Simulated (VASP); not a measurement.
A run of VASP 6.6.1 is set up as follows.

Contents of INCAR:

```
SYSTEM = TaSi3
ALGO = Normal
EDIFF = 1E-7
EDIFFG = -0.04
ENCUT = 500
GGA = PE
GGA_COMPAT = .FALSE.
IBRION = 2
ISIF = 3
ISMEAR = 0
LASPH = .TRUE.
LCHARG = .FALSE.
LREAL = .FALSE.
LWAVE = .FALSE.
NELM = 120
NELMIN = 4
NSW = 90
PREC = Accurate
SIGMA = 0.1
```

Contents of KPOINTS:

```
k-points
0
G
  4 4 4
  0 0 0
```

File POSCAR:

```
TaSi3
1.0
    5.1510370100      0.0000000000      0.0000000000
    0.0000000000      5.1510370100      0.0000000000
    0.0000000000      0.0000000000      5.1510370100
Ta Si
2 6
Direct
    0.5000000000      0.5000000000      0.5000000000
    0.0000000000      0.0000000000      0.0000000000
    0.5000000000      0.2500000000      0.0000000000
    0.5000000000      0.7500000000      0.0000000000
    0.2500000000      0.0000000000      0.5000000000
    0.7500000000      0.0000000000      0.5000000000
    0.0000000000      0.5000000000      0.2500000000
    0.0000000000      0.5000000000      0.7500000000
```

Potentials or basis: VASP PAW PBE potentials, release 64 (Ta_pv, Si).

The run is started by

```bash
$ cat potpaw_PBE.64/Ta_pv/POTCAR potpaw_PBE.64/Si/POTCAR > POTCAR
$ mpirun -np 1 vasp_std > vasp.out
```

(1) What does it give for the relaxed cell?

(2) What does it give for the relaxed volume?

(3) Predict the band gap on the k mesh.

(4) Predict the space group after relaxing (to 0.05 Å).

Results:

(1) a = 4.936 Å, b = 4.936 Å, c = 4.936 Å, α = 90.00°, β = 90.00°, γ = 90.00°.

(2) 15.04 Å³/atom.

(3) zero (band 23 reaches 9.38 eV, above the bottom of band 24 at 8.41 eV).

(4) Pm-3n (No. 223).

Caveat: spin-orbit coupling is left out, which moves the levels of the heavy elements.

Time and hardware: the PBE cell relaxation behind this (8 atoms in its input) took 2.1 min on one MPI rank of Intel Xeon 6975P-C. The host was shared, so the time is rough.
